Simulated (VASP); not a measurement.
# Al3Cu (P4/mmm) in VASP: notebook, part 2 of 2

VASP 6.6.1.

## 3. Single point, r2SCAN

This run uses another cell than the first one, of 15.05 Å³/atom.

Contents of POSCAR:

```
Al3Cu
1.0
    2.8006079967      0.0000000000      0.0000000000
    0.0000000000      2.8006079967      0.0000000000
    0.0000000000      0.0000000000      7.6739216991
Al Cu
3 1
Direct
    0.0000000000      0.0000000000      0.5000000000
    0.5000000000      0.5000000000      0.2213437991
    0.5000000000      0.5000000000      0.7786562009
    0.0000000000      0.0000000000      0.0000000000
```

Contents of INCAR.step1:

```
PREC = Accurate
ENCUT = 520
ISMEAR = 0
SIGMA = 0.1
LREAL = False
LASPH = True
NELM = 80
NBANDS = 18
GGA = PE
ALGO = Normal
EDIFF = 1E-4
LWAVE = True
LCHARG = False
```

Contents of INCAR.step2:

```
PREC = Accurate
ENCUT = 520
EDIFF = 1E-6
ISMEAR = 0
SIGMA = 0.1
LREAL = False
LASPH = True
NELM = 80
ALGO = Normal
ISIF = 2
LWAVE = False
LCHARG = True
METAGGA = R2SCAN
LMIXTAU = True
LELF = True
LVHAR = True
NBANDS = 18
ISTART = 1
```

Contents of KPOINTS:

```
regular mesh
0
Gamma
  16 16 6
```

Potentials or basis: VASP PAW PBE potentials, release 64 (Al, Cu).

Launch:

```console
$ cat potpaw_PBE.64/Al/POTCAR potpaw_PBE.64/Cu/POTCAR > POTCAR
$ cp INCAR.step1 INCAR
$ mpirun -np 1 vasp_std > vasp.out
$ cp INCAR.step2 INCAR
$ mpirun -np 1 vasp_std > vasp.out
```

Wall time 4.8 min (1 thread of Intel Xeon 6975P-C (Granite Rapids), shared host); peak memory 0.32 GiB.

Results (log left out):

```
Free energy            : -31.3861 eV
Pressure               : -3.2 GPa
Largest force          : 0.018 eV/Å
Band gap on the k mesh : zero (bands 10 and 11 overlap by 6.30 eV)
```

Forces in eV/Å, atoms in the order of the input:
```
Al   0.000  0.000  0.000
Al   0.000  0.000  0.018
Al   0.000  0.000 -0.018
Cu   0.000  0.000  0.000
```

Levels at points of the mesh, in eV from the Fermi level:
```csv
k point,band 6,band 7,band 8,band 9,band 10,band 11,band 12,band 13,band 14,band 15
"(0.00, 0.00, 0.00)",-3.71,-3.71,-3.33,-1.96,0.47,6.64,7.00,7.00,8.25,9.46
"(0.50, 0.00, 0.00)",-4.29,-3.80,-3.77,-3.61,-2.45,-1.96,2.72,3.96,4.16,5.32
"(0.50, 0.50, 0.00)",-2.66,-2.66,-0.46,-0.35,0.13,0.13,0.48,0.48,0.71,2.32
"(0.00, 0.00, 0.50)",-3.71,-3.71,-3.67,-3.33,4.18,5.73,6.64,7.59,7.59,7.70
"(0.50, 0.00, 0.50)",-4.37,-3.80,-3.61,-2.75,-1.08,-1.08,0.06,0.81,8.96,9.00
"(0.50, 0.50, 0.50)",-1.93,-1.93,-1.75,-1.75,-0.51,-0.49,0.62,1.77,3.42,3.42
```

Caveat: the cell stands under tension; the PAW data sets were made with another functional, which shifts forces and pressure a little.

## 4. Single point, r2SCAN (biaxial strain in the a-b plane: -3.0 %, then relaxed in part)

Contents of POSCAR:

```
Al3Cu
1.0
    2.6905674379      0.0000000000      0.0000000000
    0.0000000000      2.6905674379      0.0000000000
    0.0000000000      0.0000000000      7.6873665847
Al Cu
3 1
Direct
    0.0000000000      0.0000000000      0.5000000000
    0.5000000000      0.5000000000      0.2266053257
    0.5000000000      0.5000000000      0.7733946743
    0.0000000000      0.0000000000      0.0000000000
```

Contents of INCAR.step1:

```
SYSTEM = Al3Cu
PREC = Accurate ; ENCUT = 520
ISMEAR = 0 ; SIGMA = 0.1
LREAL = .FALSE. ; LASPH = .TRUE.
NELM = 80 ; NBANDS = 18
GGA = PE ; ALGO = Normal
EDIFF = 1E-4 ; LWAVE = .TRUE.
LCHARG = .FALSE.
```

Contents of INCAR.step2:

```
SYSTEM = Al3Cu
PREC = Accurate ; ENCUT = 520
EDIFF = 1E-7 ; ISMEAR = 0
SIGMA = 0.1 ; LREAL = .FALSE.
LASPH = .TRUE. ; NELM = 80
ALGO = Normal ; ISIF = 2
LWAVE = .FALSE. ; LCHARG = .FALSE.
METAGGA = R2SCAN ; LMIXTAU = .TRUE.
NBANDS = 18 ; ISTART = 1
```

Contents of KPOINTS:

```
regular mesh
0
G
  18 18 8
  0 0 0
```

Launch:

```console
$ cat potpaw_PBE.64/Al/POTCAR potpaw_PBE.64/Cu/POTCAR > POTCAR
$ cp INCAR.step1 INCAR
$ mpirun -np 1 vasp_std > vasp.out
$ cp INCAR.step2 INCAR
$ mpirun -np 1 vasp_std > vasp.out
```

Wall time 7.5 min (1 thread of Intel Xeon 6975P-C (Granite Rapids), shared host); peak memory 0.37 GiB.

It converged, with:

```yaml
Free_energy: -31.3434 eV
Pressure: 5.6 GPa
Largest_force: 0.019 eV/Å
Band_gap_on_the_k_mesh: zero (bands 10 and 11 overlap by 5.70 eV)
```

Forces in eV/Å, atoms in the order of the input:
```
Al   0.000  0.000  0.000
Al   0.000  0.000  0.019
Al   0.000  0.000 -0.019
Cu   0.000  0.000  0.000
```

Stress tensor (GPa, compression positive):
```
 8.49  0.00  0.00
 0.00  8.49  0.00
 0.00  0.00 -0.16
```

Levels at points of the mesh, in eV from the Fermi level:
```tsv
k point	band 8	band 9	band 10	band 11	band 12	band 13
(0.00, 0.00, 0.00)	-3.39	-2.66	-0.01	6.96	8.02	8.02
(0.50, 0.00, 0.00)	-3.92	-3.72	-2.61	-1.83	2.38	3.82
(0.50, 0.50, 0.00)	-0.38	-0.10	0.24	0.24	0.45	0.45
(0.00, 0.00, 0.50)	-3.83	-3.39	3.50	5.17	6.94	8.51
(0.50, 0.00, 0.50)	-3.72	-2.84	-1.30	-1.29	-0.02	0.78
(0.50, 0.50, 0.50)	-1.79	-1.79	-0.41	-0.35	0.78	2.50
```

Caveat: the cell differs from its parent crystal (biaxial strain in the a-b plane: -3.0 %, then relaxed in part); the stress differs along the axes, from -0 to 8 GPa; the PAW data sets were made with another functional, which shifts forces and pressure a little.

## 5. Single point, r2SCAN (strain along c alone, the other axes held: +3.0 %, then relaxed in part)

Contents of POSCAR:

```
Al3Cu
1.0
    2.7737808625      0.0000000000      0.0000000000
    0.0000000000      2.7737808625      0.0000000000
    0.0000000000      0.0000000000      7.8196190122
Al Cu
3 1
Direct
    0.0000000000      0.0000000000      0.5000000000
    0.5000000000      0.5000000000      0.2233512231
    0.5000000000      0.5000000000      0.7766487769
    0.0000000000      0.0000000000      0.0000000000
```

Contents of INCAR.step1:

```
  PREC = Accurate
  ENCUT = 520
  ISMEAR = 0
  SIGMA = 0.1
  LREAL = False
  LASPH = True
  NELM = 80
  NBANDS = 18
  GGA = PE
  ALGO = Normal
  EDIFF = 1E-4
  LWAVE = True
  LCHARG = False
```

Contents of INCAR.step2:

```
  PREC = Accurate
  ENCUT = 520
  EDIFF = 1E-7
  ISMEAR = 0
  SIGMA = 0.1
  LREAL = False
  LASPH = True
  NELM = 80
  ALGO = Normal
  ISIF = 2
  LWAVE = False
  LCHARG = False
  METAGGA = R2SCAN
  LMIXTAU = True
  NBANDS = 18
  ISTART = 1
```

Contents of KPOINTS:

```
Automatic mesh
0
Gamma
  18 18 8
```

Launch:

```console
$ cat potpaw_PBE.64/Al/POTCAR potpaw_PBE.64/Cu/POTCAR > POTCAR
$ cp INCAR.step1 INCAR
$ mpirun -np 1 vasp_std > vasp.out
$ cp INCAR.step2 INCAR
$ mpirun -np 1 vasp_std > vasp.out
```

Wall time 10 min (1 thread of Intel Xeon Platinum 8488C (Sapphire Rapids), shared host); peak memory 0.4 GiB.

Results (log left out):

| Item | Value |
| --- | --- |
| Free energy | -31.3912 eV |
| Pressure | -3.1 GPa |
| Largest force | 0.017 eV/Å |
| Band gap on the k mesh | zero (bands 10 and 11 overlap by 5.74 eV) |

Forces on the atoms (eV/Å):
```
Al   0.000  0.000  0.000
Al   0.000  0.000  0.017
Al   0.000  0.000 -0.017
Cu   0.000  0.000  0.000
```

Stress tensor (GPa, compression positive):
```
-1.40  0.00  0.00
 0.00 -1.40  0.00
 0.00  0.00 -6.53
```

Levels at points of the mesh, in eV from the Fermi level:
```
           k point  band 6  band 7  band 8  band 9  band 10  band 11  band 12  band 13  band 14  band 15
(0.00, 0.00, 0.00)   -3.66   -3.66   -3.26   -2.32     0.08     6.82     7.37     7.37     8.35     9.70
(0.50, 0.00, 0.00)   -4.25   -3.80   -3.73   -3.55    -2.51    -1.89     2.47     3.71     3.89     4.99
(0.50, 0.50, 0.00)   -2.52   -2.52   -0.33   -0.19     0.22     0.22     0.47     0.47     0.78     2.43
(0.00, 0.00, 0.50)   -3.77   -3.66   -3.66   -3.26     3.60     5.18     6.82     7.90     7.90     8.09
(0.50, 0.00, 0.50)   -4.35   -3.73   -3.55   -2.72    -1.23    -1.15     0.00     0.64     8.52     8.63
(0.50, 0.50, 0.50)   -1.77   -1.77   -1.69   -1.69    -0.36    -0.36     0.76     1.96     3.41     3.41
```

Caveat: the cell differs from its parent crystal (strain along c alone, the other axes held: +3.0 %, then relaxed in part); the stress differs along the axes, from -7 to -1 GPa; the PAW data sets were made with another functional, which shifts forces and pressure a little.

## 6. The runs side by side

```tsv
cell	k mesh	gap on the mesh (eV)	pressure (GPa)	largest force (eV/Å)
a = 2.750, b = 2.750, c = 7.519 Å, 4 atoms, atomic positions A	16 × 16 × 6	none	2.7	0.02
a = 2.801, b = 2.801, c = 7.674 Å, 4 atoms, atomic positions B	16 × 16 × 6	none	-3.2	0.02
a = 2.691, b = 2.691, c = 7.687 Å, 4 atoms, atomic positions C	18 × 18 × 8	none	5.6	0.02
a = 2.774, b = 2.774, c = 7.820 Å, 4 atoms, atomic positions D	18 × 18 × 8	none	-3.1	0.02
```

Alike in all rows: task single point; level r2SCAN; potentials or basis VASP PAW PBE potentials, release 64 (Al, Cu); no spin polarisation; cutoff (eV) 520; smearing gaussian 0.1 eV.

Caveats: the PAW data sets were made with another functional, which shifts forces and pressure a little; the cell stands under tension (at least some runs); the stress differs along the axes, from -0 to 8 GPa (at least some runs); the stress differs along the axes, from -7 to -1 GPa (at least some runs).

Absolute energies hang on the potentials; compare differences alone.
